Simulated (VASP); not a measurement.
Here is a VASP 6.6.1 calculation.

File INCAR:

```
PREC = Accurate
ENCUT = 520
EDIFF = 1E-6
ISMEAR = 0
SIGMA = 0.05
LREAL = False
LASPH = True
NELM = 100
ALGO = Normal
ISIF = 2
LWAVE = False
LCHARG = True
GGA = PE
LELF = True
LVHAR = True
NBANDS = 14
```

KPOINTS

```
regular mesh
0
Gamma
  10 10 10
```

The input POSCAR:

```
IrSe
1.0
   -0.0312363066      2.8051440268      2.7987818801
    2.7315571962     -0.0145642962      2.7821098697
    2.7271041885      2.7840190088     -0.0101112886
Ir Se
1 1
Direct
    0.0005034179      0.0073847345     -0.0053840150
    0.2494965821      0.2426152655      0.2553840150
```

Potentials or basis: VASP PAW PBE potentials, release 64 (Ir, Se).

Command:

```console
$ cat potpaw_PBE.64/Ir/POTCAR potpaw_PBE.64/Se/POTCAR > POTCAR
$ mpirun -np 1 vasp_std > vasp.out
```

What does it give for the largest force?

0.718 eV/Å.

Predict the pressure.

0.9 GPa.

Forces in eV/Å, atoms in the order of the input:
```
Ir  -0.057  0.191 -0.690
Se   0.057 -0.191  0.690
```

Caveat: the cell differs from its parent crystal (atoms moved at random and the cell strained at random).

Cost: the PBE single point behind this (2 atoms in its input) took 2.4 min of wall time on one MPI rank of Intel Xeon 6975P-C (Granite Rapids). The host was shared, so the time is rough.
